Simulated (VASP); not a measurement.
# SnO2 in VASP: further runs, part 2 of 3

VASP 6.6.1. The steps go on from the part before.

## 3. Single point, PBEsol (11.40 Å³/atom)

This run uses another cell than the first one, of 11.40 Å³/atom.

The input, INCAR:

```
PREC = Accurate
ENCUT = 520
EDIFF = 1E-6
ISMEAR = 0
SIGMA = 0.05
LREAL = False
LASPH = True
NELM = 60
ALGO = Normal
ISIF = 2
LWAVE = False
LCHARG = False
GGA = PS
NBANDS = 20
```

The input, KPOINTS:

```
Automatic mesh
0
Gamma
  10 10 10
```

The input, POSCAR:

```
SnO2
1.0
    0.0000000000      2.5760104125      2.5760104125
    2.5760104125      0.0000000000      2.5760104125
    2.5760104125      2.5760104125      0.0000000000
Sn O
1 2
Direct
    0.0000000000      0.0000000000      0.0000000000
    0.2500000000      0.2500000000      0.2500000000
    0.7500000000      0.7500000000      0.7500000000
```

Potentials or basis: VASP PAW PBE potentials, release 64 (Sn_d, O).

Started as:

```bash
$ cat potpaw_PBE.64/Sn_d/POTCAR potpaw_PBE.64/O/POTCAR > POTCAR
$ mpirun -np 1 vasp_std > vasp.out
```

OUTCAR:

```text
PREC = Accurate
   ENCUT = 520
   EDIFF = 1E-6
   ISMEAR = 0
   LREAL = False
   LASPH = True
   NELM = 60
   ISIF = 2
   GGA = PS

 ion  position               nearest neighbor table
   1  0.000  0.000  0.000-   3 2.23   3 2.23   3 2.23   2 2.23   3 2.23   2 2.23   2 2.23   2 2.23

   2  0.250  0.250  0.250-   1 2.23   1 2.23   1 2.23   1 2.23
   3  0.750  0.750  0.750-   1 2.23   1 2.23   1 2.23   1 2.23

  LATTYP: Found a face centered cubic cell.
 ALAT       =     5.1520208250

  Lattice vectors:

 A1 = (   0.0000000000,   2.5760104125,   2.5760104125)
 A2 = (   2.5760104125,   0.0000000000,   2.5760104125)
 A3 = (   2.5760104125,   2.5760104125,   0.0000000000)

Analysis of symmetry for initial positions (statically):
=====================================================================
 Subroutine PRICEL returns:
 Original cell was already a primitive cell.

 Routine SETGRP: Setting up the symmetry group for a
 face centered cubic supercell.

 Subroutine GETGRP returns: Found 48 space group operations
 (whereof 48 operations were pure point group operations)
 out of a pool of 48 trial point group operations.

The static configuration has the point symmetry O_h .

Analysis of symmetry for dynamics (positions and initial velocities):
=====================================================================
 Subroutine PRICEL returns:
 Original cell was already a primitive cell.

 Routine SETGRP: Setting up the symmetry group for a
 face centered cubic supercell.

 Subroutine GETGRP returns: Found 48 space group operations
 (whereof 48 operations were pure point group operations)
 out of a pool of 48 trial point group operations.

The dynamic configuration has the point symmetry O_h .

 Subroutine INISYM returns: Found 48 space group operations
 (whereof 48 operations are pure point group operations),
 and found     1 'primitive' translations

----------------------------------------------------------------------------------------

                                     Primitive cell

  volume of cell :      34.1879

  direct lattice vectors                    reciprocal lattice vectors
     0.000000000  2.576010413  2.576010413    -0.194098594  0.194098594  0.194098594
     2.576010413  0.000000000  2.576010413     0.194098594 -0.194098594  0.194098594
     2.576010413  2.576010413  0.000000000     0.194098594  0.194098594 -0.194098594

  length of vectors
     3.643028862  3.643028862  3.643028862     0.336188627  0.336188627  0.336188627

  position of ions in fractional coordinates (direct lattice)
     0.000000000  0.000000000  0.000000000
     0.250000000  0.250000000  0.250000000
     0.750000000  0.750000000  0.750000000

  ion indices of the primitive-cell ions
   primitive index   ion index
                 1           1
                 2           2
                 3           3

----------------------------------------------------------------------------------------

 KPOINTS: Automatic mesh

Automatic generation of k-mesh.
 Grid dimensions read from file:
 generate k-points for:   10   10   10

 Generating k-lattice:

  Cartesian coordinates                     Fractional coordinates (reciprocal lattice)
    -0.019409859  0.019409859  0.019409859     0.100000000  0.000000000  0.000000000
     0.019409859 -0.019409859  0.019409859     0.000000000  0.100000000  0.000000000
     0.019409859  0.019409859 -0.019409859     0.000000000  0.000000000  0.100000000

  Length of vectors
     0.033618863  0.033618863  0.033618863

  Shift w.r.t. Gamma in fractional coordinates (k-lattice)
     0.000000000  0.000000000  0.000000000

 Subroutine IBZKPT returns following result:
 ===========================================

 Found     47 irreducible k-points:

 Following reciprocal coordinates:
            Coordinates               Weight
  0.000000  0.000000  0.000000      1.000000
  0.100000  0.000000  0.000000      8.000000
  0.200000  0.000000  0.000000      8.000000
  0.300000  0.000000  0.000000      8.000000
  0.400000  0.000000  0.000000      8.000000
  0.500000  0.000000  0.000000      4.000000
[... 16 lines left out ...]
  0.300000  0.300000  0.000000      6.000000
  0.400000  0.300000  0.000000     24.000000
 [... further k-points ...]
   k-points           NKPTS =     47   k-points in BZ     NKDIM =     47   number of bands    NBANDS=     20
   number of dos      NEDOS =    301   number of ions     NIONS =      3
   total plane-waves  NPLWV =  21952
   dimension x,y,z NGX =    28 NGY =   28 NGZ =   28
   dimension x,y,z NGXF=    56 NGYF=   56 NGZF=   56
   ions per type =               1   2
   NGX,Y,Z   is equivalent  to a cutoff of  12.78, 12.78, 12.78 a.u.
   NGXF,Y,Z  is equivalent  to a cutoff of  25.56, 25.56, 25.56 a.u.
 SYSTEM =  unknown system
   PREC   = accura    normal or accurate (medium, high low for compatibility)
   ISTART =      0    job   : 0-new  1-cont  2-samecut
   ICHARG =      2    charge: 1-file 2-atom 10-const
   ISPIN  =      1    spin polarized calculation?
   LNONCOLLINEAR =      F non collinear calculations
   LSORBIT =      F    spin-orbit coupling
   LASPH  =      T    aspherical Exc in radial PAW
   ENCUT  =  520.0 eV  38.22 Ry    6.18 a.u.   6.77  6.77  6.77*2*pi/ulx,y,z
   NELM   =     60;   NELMIN=  2; NELMDL= -5     # of ELM steps
   EDIFF  = 0.1E-05   stopping-criterion for ELM
   LREAL  =      F    real-space projection
   EDIFFG = 0.1E-04   stopping-criterion for IOM
   NSW    =      0    number of steps for IOM
   IBRION =     -1    ionic relax: 0-MD 1-quasi-New 2-CG
   NFREE  =      0    steps in history (QN), initial steepest desc. (CG)
   ISIF   =      2    stress and relaxation
   ISYM   =      2    0-nonsym 1-usesym 2-fastsym
   POTIM  = 0.5000    time-step for ionic-motion
   TEBEG  =    0.0;   TEEND  =   0.0 temperature during run
   PSTRESS=    0.0 pullay stress
   NELECT =      26.0000    total number of electrons
   NUPDOWN=      -1.0000    fix difference up-down
   EMIN   =  10.00;   EMAX   =-10.00  energy-range for DOS
   EFERMI =   0.00;   METHOD = LEGACY
   ISMEAR =     0;   SIGMA  =   0.05  broadening in eV -4-tet -1-fermi 0-gaus
   EFERMI_NEDOS =   21; number of points for ismear=-14 and -15
   IALGO  =     38    algorithm
   IMIX   =      4    mixing-type and parameters
     AMIX     =   0.40;   BMIX     =  1.00
     AMIX_MAG =   1.60;   BMIX_MAG =  1.00
  volume/ion in A,a.u.               =      11.40        76.90
  Fermi-wavevector in a.u.,A,eV,Ry     =   1.494313  2.823843 30.381433  2.232972
  Thomas-Fermi vector in A             =   2.606602
   LORBIT       =      0    0 simple, 1 ext, 2 COOP (PROOUT), +10 PAW based schemes
   GGA     = PS    functional components
   LHFCALC =     F    Hartree Fock is set to
   AEXX    =    0.0000 exact exchange contribution
   IVDW    =     0    specifies the selected vdW correction
   LEPSILON=     F    determine dielectric tensor
   LRPA    =     F    only Hartree local field effects (RPA)
 non-spin polarized calculation
 Gauss-broadening in eV      SIGMA  =   0.05
  energy-cutoff  :      520.00
  volume of cell :       34.19
 maximum number of plane-waves:       941
   NGX = 13   NGY = 13   NGZ = 13

 number of electron      25.9999993 magnetization

 Free energy of the ion-electron system (eV)
  ---------------------------------------------------
  ext. energy  EPLUGINS =         0.00000000
  ---------------------------------------------------
  free energy    TOTEN  =       -19.15018469 eV

  energy without entropy =      -19.15004840  energy(sigma->0) =      -19.15011654

 E-fermi :   7.2241     XC(G=0): -11.9275

 val. band max:        7.1740966621   @ k =  -0.3000   0.5000   0.2000
 cond. band min:       8.0033282454   @ k =   0.1000   0.0000   0.0000
 fundamental gap:      0.8292315833
 Fermi energy:         7.2241309185

 k-point     1 :       0.0000    0.0000    0.0000
  band No.  band energies     occupation
      1     -13.2668      2.00000
      2     -13.2668      2.00000
      3     -13.2668      2.00000
      4     -13.1372      2.00000
      5     -13.1372      2.00000
      6     -12.0719      2.00000
[... 12 lines left out ...]
     19      22.0722      0.00000
[... 513 lines left out ...]
      4     -13.1578      2.00000
      5     -13.1042      2.00000
      6     -10.7316      2.00000
[... 12 lines left out ...]
     19      23.4728      0.00000
     20      25.6459      0.00000

 [... further k-points ...]

------------------------ aborting loop because EDIFF is reached ----------------------------------------

  FORCE on cell =-STRESS in cart. coord.  units (eV):
  Direction    XX          YY          ZZ          XY          YZ          ZX
  --------------------------------------------------------------------------------------
  -------------------------------------------------------------------------------------
  Total       -1.4789825     -1.4789825     -1.4789825      0.0000000      0.0000000      0.0000000
  in kB      -69.3107769    -69.3107769    -69.3107769      0.0000000      0.0000000      0.0000000
  external PRESSURE =     -69.3107769 kB  Pullay stress =       0.0000000 kB

 VOLUME and BASIS-vectors are now :
 -----------------------------------------------------------------------------
  energy-cutoff  :      520.00
  volume of cell :       34.19
      direct lattice vectors                 reciprocal lattice vectors
     0.000000000  2.576010413  2.576010413    -0.194098594  0.194098594  0.194098594
     2.576010413  0.000000000  2.576010413     0.194098594 -0.194098594  0.194098594
     2.576010413  2.576010413  0.000000000     0.194098594  0.194098594 -0.194098594

 POSITION                                       TOTAL-FORCE (eV/Angst)
 -----------------------------------------------------------------------------------
      0.00000      0.00000      0.00000         0.000000      0.000000      0.000000
      1.28801      1.28801      1.28801        -0.000000     -0.000000     -0.000000
      3.86402      3.86402      3.86402         0.000000      0.000000      0.000000
 -----------------------------------------------------------------------------------
    total drift:                                0.000000     -0.000000      0.000000

  FREE ENERGIE OF THE ION-ELECTRON SYSTEM (eV)
  ---------------------------------------------------
  free  energy   TOTEN  =       -19.1501846853 eV

  energy  without entropy=      -19.1500484030  energy(sigma->0) =      -19.15011654
```

OSZICAR:

```text
N       E                     dE             d eps       ncg     rms          rms(c)
DAV:   1     0.241860750817E+03    0.24186E+03   -0.13396E+04  2044   0.201E+03
DAV:   2     0.446436502906E+01   -0.23740E+03   -0.22422E+03  2020   0.497E+02
DAV:   3    -0.211742906383E+02   -0.25639E+02   -0.25284E+02  2128   0.136E+02
DAV:   4    -0.218783764640E+02   -0.70409E+00   -0.70342E+00  2100   0.236E+01
DAV:   5    -0.218935747901E+02   -0.15198E-01   -0.15198E-01  2356   0.360E+00    0.989E+00
DAV:   6    -0.191818301357E+02    0.27117E+01   -0.97178E+00  2900   0.552E+01    0.377E+00
DAV:   7    -0.191762215075E+02    0.56086E-02   -0.56108E-01  2028   0.540E+00    0.188E+00
DAV:   8    -0.191525316028E+02    0.23690E-01   -0.76003E-02  2108   0.241E+00    0.354E-01
DAV:   9    -0.191498309075E+02    0.27007E-02   -0.10866E-02  2968   0.131E+00    0.766E-02
DAV:  10    -0.191501654200E+02   -0.33451E-03   -0.10968E-03  2060   0.397E-01    0.270E-02
DAV:  11    -0.191501845380E+02   -0.19118E-04   -0.47367E-05  2264   0.973E-02    0.163E-02
DAV:  12    -0.191501848721E+02   -0.33404E-06   -0.10233E-05  2088   0.275E-02    0.453E-03
DAV:  13    -0.191501846853E+02    0.18681E-06   -0.75854E-07  1712   0.774E-03
   1 F= -.19150185E+02 E0= -.19150117E+02  d E =-.136282E-03
```

Run time: 25 s. Hardware: 1 thread of Intel Xeon Platinum 8559C (Emerald Rapids), shared host; peak memory 0.17 GiB.

What came out:

```yaml
Free_energy: -19.1502 eV
Pressure: -6.9 GPa
Band_gap_on_the_k_mesh: zero (bands 13 and 14 overlap by 0.27 eV)
```

Levels at points of the mesh, in eV from the Fermi level:
```csv
k point,band 9,band 10,band 11,band 12,band 13,band 14,band 15,band 16,band 17,band 18
"(0.00, 0.00, 0.00)",-2.85,-2.85,-1.37,-1.37,-1.37,-0.32,6.76,6.76,6.76,12.84
"(0.50, 0.00, 0.00)",-3.81,-3.30,-3.30,-2.08,-2.08,4.38,7.62,9.84,9.84,14.87
"(0.50, 0.50, 0.00)",-5.35,-5.35,-0.23,-0.23,-0.13,2.89,6.67,9.49,11.58,11.58
```

Caveat: the cell stands under tension; semilocal functionals underestimate gaps, and a narrow one can read as zero; the PAW data sets were made with another functional, which shifts forces and pressure a little; spin-orbit coupling is left out, which moves the levels of the heavy elements.

(Part 2 of 3 ends here.)

The gap in the log of VASP goes by the Fermi energy; the results here count the filled bands.